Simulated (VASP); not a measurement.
# WC (P-6m2) in VASP: a series of runs

Aim: see how the results for WC move with the level of theory and the settings. Levels: revPBE+D4, LDA, RPBE. Tasks: relaxation of shape and atoms at fixed volume, single point.

Program: VASP 6.6.1. These are calculated values, not measurements. Logs are shortened: lines on timing, memory, paths and dates and some standing lists are left out, and cuts for length are marked.

## 1. The cell of the first run

It takes space group P-6m2 (No. 187, hexagonal). Conventional cell: a = 2.901 Å, b = 2.901 Å, c = 2.828 Å, α = 90.00°, β = 90.00°, γ = 120.00°. Within 3.0 Å of W (site symmetry -6m2) lie 6 C at 2.19 Å and 8 W at 2.83 to 2.90 Å. Within 3.0 Å of C (site symmetry -6m2) lie 6 W at 2.19 Å and 8 C at 2.83 to 2.90 Å.

## 2. Relaxation of shape and atoms at fixed volume, revPBE+D4

Input file INCAR:

```
PREC = Accurate
ENCUT = 600
EDIFF = 1E-7
ISMEAR = 0
SIGMA = 0.05
LREAL = False
LASPH = True
NELM = 120
ALGO = Normal
ISIF = 4
LWAVE = False
LCHARG = False
GGA = RE
IVDW = 13
IBRION = 2
NSW = 60
EDIFFG = -0.02
GGA_COMPAT = False
NELMIN = 4
```

Input file KPOINTS:

```
Automatic mesh
0
Gamma
  10 10 8
```

Input file POSCAR:

```
WC
1.0
    2.9009900485      0.0000000000      0.0000000000
   -1.4504950242      2.5123310781      0.0000000000
    0.0000000000      0.0000000000      2.8280461283
W C
1 1
Direct
    0.0000000000      0.0000000000      0.0000000000
    0.6666666667      0.3333333333      0.5000000000
```

Potentials or basis: VASP PAW PBE potentials, release 64 (W_sv, C).

Command:

```console
cat potpaw_PBE.64/W_sv/POTCAR potpaw_PBE.64/C/POTCAR > POTCAR
mpirun -np 1 vasp_std > vasp.out
```

OUTCAR:

```text
PREC = Accurate
   ENCUT = 600
   EDIFF = 1E-7
   ISMEAR = 0
   LREAL = False
   LASPH = True
   NELM = 120
   ISIF = 4
   GGA = RE
   IVDW = 13
   IBRION = 2
   NSW = 60
   EDIFFG = -0.02
   NELMIN = 4

 ion  position               nearest neighbor table
   1  0.000  0.000  0.000-   2 2.19   2 2.19   2 2.19   2 2.19   2 2.19   2 2.19
   2  0.667  0.333  0.500-   1 2.19   1 2.19   1 2.19   1 2.19   1 2.19   1 2.19

  LATTYP: Found a hexagonal cell.
 ALAT       =     2.9009900485
 C/A-ratio  =     0.9748555083

  Lattice vectors:

 A1 = (   2.9009900485,   0.0000000000,   0.0000000000)
 A2 = (  -1.4504950242,   2.5123310781,   0.0000000000)
 A3 = (   0.0000000000,   0.0000000000,   2.8280461283)

Analysis of symmetry for initial positions (statically):
=====================================================================
 Subroutine PRICEL returns:
 Original cell was already a primitive cell.

 Routine SETGRP: Setting up the symmetry group for a
 hexagonal supercell.

 Subroutine GETGRP returns: Found 12 space group operations
 (whereof 12 operations were pure point group operations)
 out of a pool of 24 trial point group operations.

The static configuration has the point symmetry D_3h.

Analysis of symmetry for dynamics (positions and initial velocities):
=====================================================================
 Subroutine PRICEL returns:
 Original cell was already a primitive cell.

 Routine SETGRP: Setting up the symmetry group for a
 hexagonal supercell.

 Subroutine GETGRP returns: Found 12 space group operations
 (whereof 12 operations were pure point group operations)
 out of a pool of 24 trial point group operations.

The dynamic configuration has the point symmetry D_3h.

 Subroutine INISYM returns: Found 12 space group operations
 (whereof 12 operations are pure point group operations),
 and found     1 'primitive' translations

----------------------------------------------------------------------------------------

                                     Primitive cell

  volume of cell :      20.6115

  direct lattice vectors                    reciprocal lattice vectors
     2.900990049  0.000000000  0.000000000     0.344709904  0.199018356  0.000000000
    -1.450495024  2.512331078  0.000000000     0.000000000  0.398036711  0.000000000
     0.000000000  0.000000000  2.828046128     0.000000000  0.000000000  0.353601022

  length of vectors
     2.900990049  2.900990048  2.828046128     0.398036711  0.398036711  0.353601022

  position of ions in fractional coordinates (direct lattice)
[... 76 lines left out ...]
   LASPH  =      T    aspherical Exc in radial PAW
   ENCUT  =  600.0 eV  44.10 Ry    6.64 a.u.   5.79  5.79  5.65*2*pi/ulx,y,z
   NELM   =    120;   NELMIN=  4; NELMDL= -5     # of ELM steps
   EDIFF  = 0.1E-06   stopping-criterion for ELM
   LREAL  =      F    real-space projection
   EDIFFG = -.2E-01   stopping-criterion for IOM
   NSW    =     60    number of steps for IOM
   IBRION =      2    ionic relax: 0-MD 1-quasi-New 2-CG
   NFREE  =      1    steps in history (QN), initial steepest desc. (CG)
   ISIF   =      4    stress and relaxation
   ISYM   =      2    0-nonsym 1-usesym 2-fastsym
   POTIM  = 0.5000    time-step for ionic-motion
   TEBEG  =    0.0;   TEEND  =   0.0 temperature during run
   PSTRESS=    0.0 pullay stress
   NELECT =      18.0000    total number of electrons
   NUPDOWN=      -1.0000    fix difference up-down
   EMIN   =  10.00;   EMAX   =-10.00  energy-range for DOS
   EFERMI =   0.00;   METHOD = LEGACY
   ISMEAR =     0;   SIGMA  =   0.05  broadening in eV -4-tet -1-fermi 0-gaus
   EFERMI_NEDOS =   21; number of points for ismear=-14 and -15
   IALGO  =     38    algorithm
   IMIX   =      4    mixing-type and parameters
     AMIX     =   0.40;   BMIX     =  1.00
     AMIX_MAG =   1.60;   BMIX_MAG =  1.00
  volume/ion in A,a.u.               =      10.31        69.55
  Fermi-wavevector in a.u.,A,eV,Ry     =   1.564813  2.957068 33.315769  2.448640
  Thomas-Fermi vector in A             =   2.667381
   LORBIT       =      0    0 simple, 1 ext, 2 COOP (PROOUT), +10 PAW based schemes
   GGA     = RE    functional components
   LHFCALC =     F    Hartree Fock is set to
   AEXX    =    0.0000 exact exchange contribution
   IVDW    =    13    specifies the selected vdW correction
   LEPSILON=     F    determine dielectric tensor
   LRPA    =     F    only Hartree local field effects (RPA)
 conjugate gradient relaxation of ions
 non-spin polarized calculation
 Gauss-broadening in eV      SIGMA  =   0.05
  energy-cutoff  :      600.00
  volume of cell :       20.61
 maximum number of plane-waves:       701
 NGX is ok and might be reduce to    24

--------------------------------------- Ionic step        1  -------------------------------------------

 number of electron      18.0000001 magnetization

 Free energy of the ion-electron system (eV)
  ---------------------------------------------------
  ext. energy  EPLUGINS =         0.00000000
  ---------------------------------------------------
  free energy    TOTEN  =       -21.57577498 eV

  energy without entropy =      -21.57536133  energy(sigma->0) =      -21.57556815

------------------------ aborting loop because EDIFF is reached ----------------------------------------

  DFT-D4 for vdW energy calculation

  Edisp (eV):   -1.63464
[... 71 lines left out ...]
--------------------------------------- Ionic step        3  -------------------------------------------

 number of electron      18.0000001 magnetization

 Free energy of the ion-electron system (eV)
  ---------------------------------------------------
  ext. energy  EPLUGINS =         0.00000000
  ---------------------------------------------------
  free energy    TOTEN  =       -21.57580321 eV

  energy without entropy =      -21.57539607  energy(sigma->0) =      -21.57559964

 E-fermi :  11.2501     XC(G=0): -13.8043

 val. band max:       11.2495328199   @ k =   0.5000   0.0000   0.3750
 cond. band min:      11.2663912195   @ k =   0.4000   0.2000   0.0000
 fundamental gap:      0.0168583996
 Fermi energy:        11.2501428816

 k-point     1 :       0.0000    0.0000    0.0000
  band No.  band energies     occupation
      1     -62.7610      2.00000
      2     -26.7439      2.00000
      3     -26.6320      2.00000
      4     -26.6320      2.00000
      5      -3.3000      2.00000
      6       6.8918      2.00000
      7       7.8861      2.00000
      8       7.8861      2.00000
      9      11.3279      0.02784
     10      14.5184      0.00000
     11      14.5184      0.00000
     12      16.9182      0.00000
     13      16.9182      0.00000
[... 354 lines left out ...]
  band No.  band energies     occupation
      1     -62.6950      2.00000
      2     -27.4047      2.00000
      3     -26.8610      2.00000
      4     -26.7360      2.00000
      5       0.1632      2.00000
      6       4.2967      2.00000
      7       6.9648      2.00000
      8       8.5503      2.00000
      9       9.8485      2.00000
     10      14.0558      0.00000
     11      15.3915      0.00000
     12      16.3028      0.00000
     13      18.2670      0.00000

 [... further k-points ...]

------------------------ aborting loop because EDIFF is reached ----------------------------------------

  DFT-D4 for vdW energy calculation

  Edisp (eV):   -1.63467
[... 25 lines left out ...]
  FREE ENERGIE OF THE ION-ELECTRON SYSTEM (eV)
  ---------------------------------------------------
  free  energy   TOTEN  =       -23.2104691908 eV

  energy  without entropy=      -23.2100620527  energy(sigma->0) =      -23.21026562

 reached required accuracy - stopping structural energy minimisation
```

It took 28 s on 1 thread of Intel Xeon 8481C, shared host; peak memory 0.16 GiB.

What came out:

| Quantity | Value |
| --- | --- |
| Free energy | -23.2105 eV |
| Energy gained by relaxing | 0.0 meV/atom |
| Ionic steps | 3 |
| Pressure after relaxing | -0.1 GPa |
| Band gap on the k mesh | zero (bands 9 and 10 overlap by 1.23 eV) |
| Dispersion energy per atom | -0.817 eV |

Final structure:
```
W C
1.0
     2.89973    0.00000    0.00000
    -1.44986    2.51124    0.00000
     0.00000    0.00000    2.83051
W C
1 1
Direct
  0.00000 0.00000 0.00000
  0.66667 0.33333 0.50000
```

Caveat: the PAW data sets were made with another functional, which shifts forces and pressure a little; spin-orbit coupling is left out, which moves the levels of the heavy elements.

## 3. Single point, LDA (10.13 Å³/atom)

This run uses another cell than the first one, of 10.13 Å³/atom.

Input file INCAR:

```
SYSTEM = WC
PREC = Accurate
ENCUT = 600
EDIFF = 1E-6
ISMEAR = 0
SIGMA = 0.05
LREAL = .False.
LASPH = .True.
NELM = 120
ALGO = Normal
ISIF = 2
LWAVE = .False.
LCHARG = .False.
NBANDS = 16
GGA_COMPAT = .False.
```

Input file KPOINTS:

```
Automatic mesh
0
Gamma
  10 10 8
  0 0 0
```

Input file POSCAR:

```
WC
1.0
    2.8852818637      0.0000000000      0.0000000000
   -1.4426409319      2.4987273911      0.0000000000
    0.0000000000      0.0000000000      2.8096268950
W C
1 1
Direct
    0.0000000000      0.0000000000      0.0000000000
    0.6666666667      0.3333333333      0.5000000000
```

Potentials or basis: VASP PAW LDA potentials, release 64 (W_sv, C).

Command:

```console
cat potpaw_LDA.64/W_sv/POTCAR potpaw_LDA.64/C/POTCAR > POTCAR
mpirun -np 1 vasp_std > vasp.out
```

Wall time 19 s (1 thread of Intel Xeon 8481C, shared host); peak memory 0.15 GiB.

Results (log left out):

```yaml
Free_energy: -24.7053 eV
Pressure: 2.6 GPa
Band_gap_on_the_k_mesh: zero (bands 9 and 10 overlap by 1.24 eV)
```

Stress tensor (GPa, compression positive):
```
2.48 0.00 0.00
0.00 2.48 0.00
0.00 0.00 2.92
```

Levels at points of the mesh, in eV from the Fermi level:
```
           k point  band 7  band 8  band 9  band 10  band 11  band 12
(0.00, 0.00, 0.00)   -3.50   -3.50    0.10     3.26     3.26     5.70
(0.50, 0.00, 0.00)   -3.75   -3.73   -0.50     2.34     4.59     4.97
(0.00, 0.00, 0.50)   -2.16   -2.16   -0.68    -0.68     3.75     4.50
(0.50, 0.00, 0.50)   -4.51   -4.20    0.36     4.50     5.44     6.86
```

Caveat: spin-orbit coupling is left out, which moves the levels of the heavy elements.

## 4. Relaxation of shape and atoms at fixed volume, RPBE (10.86 Å³/atom)

This run uses another cell than the first one, of 10.86 Å³/atom.

Input file INCAR:

```
PREC     = Accurate       # precision mode
ENCUT    = 600            # plane-wave cutoff, eV
EDIFF    = 1E-7           # SCF threshold, eV
ISMEAR   = 0              # smearing method
SIGMA    = 0.05           # smearing width, eV
LREAL    = False          # projectors in reciprocal space
LASPH    = True           # aspherical terms in the spheres
NELM     = 120            # most SCF steps
ALGO     = Normal         # electronic algorithm
ISIF     = 4              # what is computed and relaxed
LWAVE    = False          # write WAVECAR
LCHARG   = False          # write CHGCAR
GGA      = RP             # functional
IBRION   = 2              # ionic algorithm
NSW      = 60             # ionic steps
EDIFFG   = -0.01          # ionic threshold
GGA_COMPAT= False        
NELMIN   = 4
```

Input file KPOINTS:

```
regular mesh
0
Gamma
  10 10 8
```

Input file POSCAR:

```
WC
1.0
    2.9535523594      0.0000000000      0.0000000000
   -1.4767761797      2.5578513746      0.0000000000
    0.0000000000      0.0000000000      2.8743815372
W C
1 1
Direct
    0.0000000000      0.0000000000      0.0000000000
    0.6666666667      0.3333333333      0.5000000000
```

Potentials or basis: VASP PAW PBE potentials, release 64 (W_sv, C).

Command:

```console
cat potpaw_PBE.64/W_sv/POTCAR potpaw_PBE.64/C/POTCAR > POTCAR
mpirun -np 1 vasp_std > vasp.out
```

Run time: 19 s. Hardware: 1 thread of Intel Xeon 8481C, shared host; peak memory 0.16 GiB.

It converged, with:

```yaml
Free_energy: -21.4064 eV
Energy_gained_by_relaxing: 0.0 meV/atom
Ionic_steps: 3
Pressure_after_relaxing: -6.3 GPa
Band_gap_on_the_k_mesh: zero (bands 9 and 10 overlap by 1.13 eV)
```

Final structure:
```
W C
1.0
     2.95472    0.00000    0.00000
    -1.47736    2.55886    0.00000
     0.00000    0.00000    2.87211
W C
1 1
Cartesian
  -1.4774 2.5589 2.8721
  1.4774 0.8530 1.4361
```

Levels at points of the mesh, in eV from the Fermi level:
| k point | band 7 | band 8 | band 9 | band 10 | band 11 | band 12 |
| --- | --- | --- | --- | --- | --- | --- |
| (0.00, 0.00, 0.00) | -3.15 | -3.15 | 0.14 | 3.07 | 3.07 | 5.43 |
| (0.50, 0.00, 0.00) | -3.36 | -3.34 | -0.46 | 2.25 | 4.27 | 4.58 |
| (0.00, 0.00, 0.50) | -1.91 | -1.91 | -0.50 | -0.50 | 3.57 | 4.41 |
| (0.50, 0.00, 0.50) | -4.09 | -4.07 | 0.23 | 4.16 | 5.01 | 6.24 |

Caveat: the PAW data sets were made with another functional, which shifts forces and pressure a little; spin-orbit coupling is left out, which moves the levels of the heavy elements.

## 5. Overview

```csv
task,level,potentials or basis,cell,gap on the mesh (eV),pressure (GPa)
relaxation of shape and atoms at fixed volume,revPBE+D4,"VASP PAW PBE potentials, release 64 (W_sv, C)","relaxed from a = 2.901, b = 2.901, c = 2.828 Å, angles 90.0, 90.0, 120.0°, 2 atoms",none,-0.1
single point,LDA,"VASP PAW LDA potentials, release 64 (W_sv, C)","a = 2.885, b = 2.885, c = 2.810 Å, angles 90.0, 90.0, 120.0°, 2 atoms",none,2.6
relaxation of shape and atoms at fixed volume,RPBE,"VASP PAW PBE potentials, release 64 (W_sv, C)","relaxed from a = 2.954, b = 2.954, c = 2.874 Å, angles 90.0, 90.0, 120.0°, 2 atoms",none,-6.3
```

Alike in all rows: no spin polarisation; k mesh 10 × 10 × 8; cutoff (eV) 600; smearing gaussian 0.05 eV.

Caveats: spin-orbit coupling is left out, which moves the levels of the heavy elements; the PAW data sets were made with another functional, which shifts forces and pressure a little (at least some runs).

Absolute energies hang on the potentials; compare differences alone.

The gap in the log of VASP goes by the Fermi energy; the results here count the filled bands.